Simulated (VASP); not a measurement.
**Mn: single point with HSE06**

Crystal: Mn.

```
Mn
1.0
     0.00000    1.72033    1.72033
     1.72033    0.00000    1.72033
     1.72033    1.72033    0.00000
Mn
1
Direct
  0.00000 0.00000 0.00000
```

| Quantity | Value |
| --- | --- |
| Program | VASP 6.6.1 |
| Task | single point |
| Functional | HSE06 |
| Potentials or basis | VASP PAW PBE potentials, release 64 (Mn_pv) |
| Cutoff | 520 eV |
| k mesh | 6 × 6 × 6 |
| Occupations | fermi-dirac, width 0.1 eV |
| Spin | no spin polarisation |
| Dipole correction | no |
| Grid for exact exchange (PRECFOCK) | Normal |
| Further INCAR settings | ALGO = Normal; EDIFF = 1e-06; NBANDS = 12 |
| Screening parameter | 0.2079 1/Å |

```yaml
Pressure: 1.7 GPa
```

Levels at points of the mesh, in eV from the Fermi level:
```csv
k point,band 4,band 5,band 6,band 7,band 8,band 9
"(0.00, 0.00, 0.00)",-10.11,-2.54,-2.54,-2.54,1.13,1.13
"(0.50, 0.00, 0.00)",-6.37,-2.17,-2.17,0.00,2.07,2.07
"(0.50, 0.50, 0.00)",-6.17,-5.86,1.93,1.93,2.62,3.72
```

Wall time 11 min on 1 thread of AMD EPYC 7R43 64-Core Processor (Zen 3), on a shared host, peak memory 0.18 GiB.

Caveat: the k points lie up to 0.53 Å⁻¹ apart; the PAW data sets were made with another functional, which shifts forces and pressure a little; the run has no spin polarisation. Spin polarisation is off, so any magnetic state and its effect on volume and gap are missing.
